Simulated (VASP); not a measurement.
# Mo (Im-3m) in VASP: further runs

The runs below take Mo through single point, relaxation of volume and atoms at fixed shape, with LDA.

All numbers are computed with VASP 6.6.1; they aren't measurements. Logs are shortened: lines on timing, memory, paths and dates and some standing lists are left out, and cuts for length are marked.

## 1. The cell of the first run

Symmetry: Im-3m, No. 229, cubic system. The conventional cell has a = 3.110 Å, b = 3.110 Å, c = 3.110 Å, α = 90.00°, β = 90.00°, γ = 90.00°. Within 3.6 Å of Mo (site symmetry m-3m) lie 14 Mo at 2.69 to 3.11 Å.

## 2. Single point, LDA

Input file INCAR:

```
PREC = Accurate ; ENCUT = 500
EDIFF = 1E-6 ; ISMEAR = 1
SIGMA = 0.1 ; LREAL = False
LASPH = True ; NELM = 120
ALGO = Normal ; ISIF = 2
LWAVE = False ; LCHARG = False
GGA = CA ; NBANDS = 13
GGA_COMPAT = False
```

Input file KPOINTS:

```
Automatic mesh
0
Gamma
  11 11 11
```

Input file POSCAR:

```
Mo
1.0
   -1.5549162793      1.5549162793      1.5549162793
    1.5549162793     -1.5549162793      1.5549162793
    1.5549162793      1.5549162793     -1.5549162793
Mo
1
Direct
    0.0000000000      0.0000000000      0.0000000000
```

Potentials or basis: VASP PAW LDA potentials, release 64 (Mo_sv).

Run with:

```
$ cat potpaw_LDA.64/Mo_sv/POTCAR > POTCAR
$ mpirun -np 1 vasp_std > vasp.out
```

OUTCAR:

```text
PREC = Accurate
   ENCUT = 500
   EDIFF = 1E-6
   ISMEAR = 1
   LREAL = False
   LASPH = True
   NELM = 120
   ISIF = 2
   GGA = CA

 ion  position               nearest neighbor table
   1  0.000  0.000  0.000-

  LATTYP: Found a body centered cubic cell.
 ALAT       =     3.1098325586

  Lattice vectors:

 A1 = (  -1.5549162793,   1.5549162793,   1.5549162793)
 A2 = (   1.5549162793,  -1.5549162793,   1.5549162793)
 A3 = (   1.5549162793,   1.5549162793,  -1.5549162793)

Analysis of symmetry for initial positions (statically):
=====================================================================
 Subroutine PRICEL returns:
 Original cell was already a primitive cell.

 Routine SETGRP: Setting up the symmetry group for a
 body centered cubic supercell.

 Subroutine GETGRP returns: Found 48 space group operations
 (whereof 48 operations were pure point group operations)
 out of a pool of 48 trial point group operations.

The static configuration has the point symmetry O_h .

Analysis of symmetry for dynamics (positions and initial velocities):
=====================================================================
 Subroutine PRICEL returns:
 Original cell was already a primitive cell.

 Routine SETGRP: Setting up the symmetry group for a
 body centered cubic supercell.

 Subroutine GETGRP returns: Found 48 space group operations
 (whereof 48 operations were pure point group operations)
 out of a pool of 48 trial point group operations.

The dynamic configuration has the point symmetry O_h .

 Subroutine INISYM returns: Found 48 space group operations
 (whereof 48 operations are pure point group operations),
 and found     1 'primitive' translations

----------------------------------------------------------------------------------------

                                     Primitive cell

  volume of cell :      15.0377

  direct lattice vectors                    reciprocal lattice vectors
    -1.554916279  1.554916279  1.554916279     0.000000000  0.321560721  0.321560721
     1.554916279 -1.554916279  1.554916279     0.321560721  0.000000000  0.321560721
     1.554916279  1.554916279 -1.554916279     0.321560721  0.321560721  0.000000000

  length of vectors
     2.693193997  2.693193997  2.693193997     0.454755533  0.454755533  0.454755533

  position of ions in fractional coordinates (direct lattice)
     0.000000000  0.000000000  0.000000000

  ion indices of the primitive-cell ions
   primitive index   ion index
                 1           1

----------------------------------------------------------------------------------------

 KPOINTS: Automatic mesh

Automatic generation of k-mesh.
 Grid dimensions read from file:
 generate k-points for:   11   11   11

 Generating k-lattice:

  Cartesian coordinates                     Fractional coordinates (reciprocal lattice)
     0.000000000  0.029232793  0.029232793     0.090909091  0.000000000  0.000000000
     0.029232793  0.000000000  0.029232793     0.000000000  0.090909091  0.000000000
     0.029232793  0.029232793  0.000000000     0.000000000  0.000000000  0.090909091

  Length of vectors
     0.041341412  0.041341412  0.041341412

  Shift w.r.t. Gamma in fractional coordinates (k-lattice)
     0.000000000  0.000000000  0.000000000

 Subroutine IBZKPT returns following result:
 ===========================================

 Found     56 irreducible k-points:

 Following reciprocal coordinates:
            Coordinates               Weight
  0.000000  0.000000  0.000000      1.000000
  0.090909  0.000000  0.000000     12.000000
  0.181818  0.000000  0.000000     12.000000
  0.272727  0.000000  0.000000     12.000000
  0.363636  0.000000  0.000000     12.000000
  0.454545  0.000000  0.000000     12.000000
[... 16 lines left out ...]
  0.272727  0.181818  0.090909     48.000000
  0.363636  0.181818  0.090909     24.000000
 [... further k-points ...]
   k-points           NKPTS =     56   k-points in BZ     NKDIM =     56   number of bands    NBANDS=     13
   number of dos      NEDOS =    301   number of ions     NIONS =      1
   total plane-waves  NPLWV =   8000
   dimension x,y,z NGX =    20 NGY =   20 NGZ =   20
   dimension x,y,z NGXF=    40 NGYF=   40 NGZF=   40
   ions per type =               1
   NGX,Y,Z   is equivalent  to a cutoff of  12.35, 12.35, 12.35 a.u.
   NGXF,Y,Z  is equivalent  to a cutoff of  24.69, 24.69, 24.69 a.u.
 SYSTEM =  unknown system
   PREC   = accura    normal or accurate (medium, high low for compatibility)
   ISTART =      0    job   : 0-new  1-cont  2-samecut
   ICHARG =      2    charge: 1-file 2-atom 10-const
   ISPIN  =      1    spin polarized calculation?
   LNONCOLLINEAR =      F non collinear calculations
   LSORBIT =      F    spin-orbit coupling
   LASPH  =      T    aspherical Exc in radial PAW
   ENCUT  =  500.0 eV  36.75 Ry    6.06 a.u.   4.91  4.91  4.91*2*pi/ulx,y,z
   NELM   =    120;   NELMIN=  2; NELMDL= -5     # of ELM steps
   EDIFF  = 0.1E-05   stopping-criterion for ELM
   LREAL  =      F    real-space projection
   EDIFFG = 0.1E-04   stopping-criterion for IOM
   NSW    =      0    number of steps for IOM
   IBRION =     -1    ionic relax: 0-MD 1-quasi-New 2-CG
   NFREE  =      0    steps in history (QN), initial steepest desc. (CG)
   ISIF   =      2    stress and relaxation
   ISYM   =      2    0-nonsym 1-usesym 2-fastsym
   POTIM  = 0.5000    time-step for ionic-motion
   TEBEG  =    0.0;   TEEND  =   0.0 temperature during run
   PSTRESS=    0.0 pullay stress
   NELECT =      14.0000    total number of electrons
   NUPDOWN=      -1.0000    fix difference up-down
   EMIN   =  10.00;   EMAX   =-10.00  energy-range for DOS
   EFERMI =   0.00;   METHOD = LEGACY
   ISMEAR =     1;   SIGMA  =   0.10  broadening in eV -4-tet -1-fermi 0-gaus
   EFERMI_NEDOS =   21; number of points for ismear=-14 and -15
   IALGO  =     38    algorithm
   IMIX   =      4    mixing-type and parameters
     AMIX     =   0.40;   BMIX     =  1.00
     AMIX_MAG =   1.60;   BMIX_MAG =  1.00
  volume/ion in A,a.u.               =      15.04       101.48
  Fermi-wavevector in a.u.,A,eV,Ry     =   1.598541  3.020805 34.767430  2.555334
  Thomas-Fermi vector in A             =   2.695975
   LORBIT       =      0    0 simple, 1 ext, 2 COOP (PROOUT), +10 PAW based schemes
   GGA     = CA    functional components
   LHFCALC =     F    Hartree Fock is set to
   AEXX    =    0.0000 exact exchange contribution
   IVDW    =     0    specifies the selected vdW correction
   LEPSILON=     F    determine dielectric tensor
   LRPA    =     F    only Hartree local field effects (RPA)
 non-spin polarized calculation
 Methfessel and Paxton  Order N= 1 SIGMA  =   0.10
  energy-cutoff  :      500.00
  volume of cell :       15.04
 maximum number of plane-waves:       392
   NGX =  9   NGY =  9   NGZ =  9

 number of electron      13.9999996 magnetization

 Free energy of the ion-electron system (eV)
  ---------------------------------------------------
  ext. energy  EPLUGINS =         0.00000000
  ---------------------------------------------------
  free energy    TOTEN  =       -12.10561897 eV

  energy without entropy =      -12.10482016  energy(sigma->0) =      -12.10535270

 E-fermi :  13.0501     XC(G=0): -13.8171

 val. band max:       13.0195147469   @ k =  -0.3636   0.4545   0.2727
 cond. band min:      13.0693552309   @ k =   0.3636   0.0909   0.0000
 fundamental gap:      0.0498404840
 Fermi energy:        13.0500646900

 k-point     1 :       0.0000    0.0000    0.0000
  band No.  band energies     occupation
      1     -47.8135      2.00000
      2     -21.1587      2.00000
      3     -21.1587      2.00000
      4     -21.1587      2.00000
      5       5.7531      2.00000
      6      11.6700      2.00000
      7      11.6700      2.00000
      8      11.6700      2.00000
      9      14.8134     -0.00000
     10      14.8134     -0.00000
     11      27.9798      0.00000
     12      27.9798      0.00000
     13      27.9798      0.00000

 k-point     2 :       0.0909    0.0000    0.0000
  band No.  band energies     occupation
      1     -47.7889      2.00000
      2     -21.2959      2.00000
      3     -21.2007      2.00000
      4     -21.1599      2.00000
      5       6.1303      2.00000
      6      11.4554      2.00000
      7      11.6274      2.00000
      8      12.0320      2.00000
      9      14.5174     -0.00000
     10      14.8199     -0.00000
     11      28.2580      0.00000
     12      28.6218      0.00000
     13      28.7367      0.00000

 k-point     3 :       0.1818    0.0000    0.0000
  band No.  band energies     occupation
      1     -47.7224      2.00000
      2     -21.6546      2.00000
      3     -21.3118      2.00000
      4     -21.1631      2.00000
      5       7.0785      2.00000
      6      10.9280      2.00000
      7      11.4475      2.00000
      8      13.0773      0.55736
      9      14.1836     -0.00000
     10      14.8750     -0.00000
     11      28.5844      0.00000
     12      29.9809      0.00000
     13      30.4143      0.00000
[... 305 lines left out ...]
 k-point    23 :       0.2727    0.1818    0.0909
  band No.  band energies     occupation
      1     -47.4968      2.00000
      2     -22.4812      2.00000
      3     -21.7857      2.00000
      4     -21.4174      2.00000
      5       9.0853      2.00000
      6       9.8172      2.00000
      7      11.6070      2.00000
      8      15.0898      0.00000
      9      15.5710      0.00000
     10      20.6225      0.00000
     11      25.1294      0.00000
     12      26.7618      0.00000
     13      28.4619      0.00000

 k-point    24 :       0.3636    0.1818    0.0909
  band No.  band energies     occupation
      1     -47.4786      2.00000
      2     -22.4886      2.00000
      3     -21.8912      2.00000
      4     -21.4289      2.00000
      5       8.9659      2.00000
      6       9.7560      2.00000
      7      12.2116      2.00000
      8      15.2300      0.00000
      9      15.6403      0.00000
     10      21.7057      0.00000
     11      23.8826      0.00000
     12      26.1487      0.00000
     13      28.2782      0.00000

 [... further k-points ...]

------------------------ aborting loop because EDIFF is reached ----------------------------------------

  FORCE on cell =-STRESS in cart. coord.  units (eV):
  Direction    XX          YY          ZZ          XY          YZ          ZX
  --------------------------------------------------------------------------------------
  -------------------------------------------------------------------------------------
  Total        0.1126160      0.1126160      0.1126160      0.0000000      0.0000000      0.0000000
  in kB       11.9985738     11.9985738     11.9985738      0.0000000      0.0000000      0.0000000
  external PRESSURE =      11.9985738 kB  Pullay stress =       0.0000000 kB

 VOLUME and BASIS-vectors are now :
 -----------------------------------------------------------------------------
  energy-cutoff  :      500.00
  volume of cell :       15.04
      direct lattice vectors                 reciprocal lattice vectors
    -1.554916279  1.554916279  1.554916279     0.000000000  0.321560721  0.321560721
     1.554916279 -1.554916279  1.554916279     0.321560721  0.000000000  0.321560721
     1.554916279  1.554916279 -1.554916279     0.321560721  0.321560721  0.000000000

 POSITION                                       TOTAL-FORCE (eV/Angst)
 -----------------------------------------------------------------------------------
      0.00000      0.00000      0.00000         0.000000     -0.000000      0.000000
 -----------------------------------------------------------------------------------
    total drift:                                0.000000     -0.000000      0.000000

  FREE ENERGIE OF THE ION-ELECTRON SYSTEM (eV)
  ---------------------------------------------------
  free  energy   TOTEN  =       -12.1056189713 eV

  energy  without entropy=      -12.1048201643  energy(sigma->0) =      -12.10535270
```

It took 9.8 s on 1 thread of Intel Xeon 8481C, shared host; peak memory 0.12 GiB.

What came out:

```yaml
Free_energy: -12.1056 eV
Pressure: 1.2 GPa
Band_gap_on_the_k_mesh: zero (bands 7 and 8 overlap by 5.14 eV)
```

Levels at points of the mesh, in eV from the Fermi level:
```csv
k point,band 3,band 4,band 5,band 6,band 7,band 8,band 9,band 10,band 11,band 12
"(0.00, 0.00, 0.00)",-34.21,-34.21,-7.30,-1.38,-1.38,-1.38,1.76,1.76,14.93,14.93
```

## 3. Relaxation of volume and atoms at fixed shape, LDA

This run uses another cell than the first one, of 15.58 Å³/atom.

Input file INCAR:

```
SYSTEM = Mo
PREC = Accurate ; ENCUT = 500
EDIFF = 1E-7 ; ISMEAR = 1
SIGMA = 0.1 ; LREAL = .False.
LASPH = .True. ; NELM = 120
ALGO = Normal ; ISIF = 8
LWAVE = .False. ; LCHARG = .False.
IBRION = 2 ; NSW = 80
EDIFFG = -0.02 ; GGA_COMPAT = .False.
NELMIN = 4
```

Input file KPOINTS:

```
Automatic mesh
0
Gamma
  11 11 11
  0 0 0
```

Input file POSCAR:

```
Mo
1.0
   -1.5734150000      1.5734150000      1.5734150000
    1.5734150000     -1.5734150000      1.5734150000
    1.5734150000      1.5734150000     -1.5734150000
Mo
1
Direct
    0.0000000000      0.0000000000      0.0000000000
```

Potentials or basis: VASP PAW LDA potentials, release 64 (Mo_sv).

Run with:

```
$ cat potpaw_LDA.64/Mo_sv/POTCAR > POTCAR
$ mpirun -np 1 vasp_std > vasp.out
```

Run time: 28 s. Hardware: 1 thread of Intel Xeon 8481C, shared host; peak memory 0.13 GiB.

The run converged. Its results:

| Item | Value |
| --- | --- |
| Free energy | -12.1062 eV |
| Relaxed volume | 15.10 Å³/atom |
| Relaxed cell | a = 2.697 Å, b = 2.697 Å, c = 2.697 Å, α = 109.47°, β = 109.47°, γ = 109.47° |
| Space group after relaxing (to 0.1 Å) | Im-3m (No. 229) |
| Energy gained by relaxing | 12.6 meV/atom |
| Ionic steps | 4 |
| Pressure after relaxing | 0.0 GPa |
| Band gap on the k mesh | zero (bands 7 and 8 overlap by 5.11 eV) |

Step by step:
| step | energy change (eV) | largest force (eV/Å) | pressure (GPa) | volume (Å³) |
| --- | --- | --- | --- | --- |
| 1 | 0.0000 | 0.0000 | -8.19 | 15.58 |
| 2 | 0.0919 | 0.0000 | 29.00 | 13.85 |
| 3 | -0.0126 | 0.0000 | -0.25 | 15.12 |
| 4 | -0.0126 | 0.0000 | -0.03 | 15.10 |

Final structure:
```
Mo
1.0
    -1.55719    1.55719    1.55719
     1.55719   -1.55719    1.55719
     1.55719    1.55719   -1.55719
Mo
1
Cartesian
  1.5572 1.5572 -1.5572
```

Levels at points of the mesh, in eV from the Fermi level:
```tsv
k point	band 3	band 4	band 5	band 6	band 7	band 8	band 9	band 10	band 11
(0.00, 0.00, 0.00)	-34.22	-34.22	-7.28	-1.37	-1.37	-1.37	1.76	1.76	14.93
```

The gap in the log of VASP goes by the Fermi energy; the results here count the filled bands.